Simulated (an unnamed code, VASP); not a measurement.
One calculation of Ca, two programs

```
Ca
1.0
     3.92229    0.00000    0.00000
    -1.96115    3.39681    0.00000
     0.00000    0.00000   13.14084
Ca
4
Direct
  0.00000 0.00000 0.00000
  0.33333 0.66667 0.25000
  0.00000 0.00000 0.50000
  0.66667 0.33333 0.75000
```

Alike in both runs: task single point; functional PBE; k mesh 12 × 12 × 4; occupations gaussian, width 0.1 eV; no spin polarisation.

```csv
,VASP,unnamed code
version,VASP 6.6.1,unnamed code
potentials or method,"VASP PAW PBE potentials, release 64 (Ca_sv)","scalar-relativistic, plane waves, PAW"
plane-wave cutoff (eV),520,420
valence electrons in the cell,40,40
```

|  | VASP | unnamed code | unnamed code less VASP |
| --- | --- | --- | --- |
| gap on the k mesh at the Fermi level (eV) | none | none | - |
| pressure (GPa) | -0.6 | -0.6 | -0.01 |
| traceless stress, the component that is largest in VASP (GPa) | -0.43 | -0.43 | 0.000 |

A gap of «none» marks a metal or a gap that the smearing closes. The functional is the same, so the differences come from potentials, cutoffs and numerics.
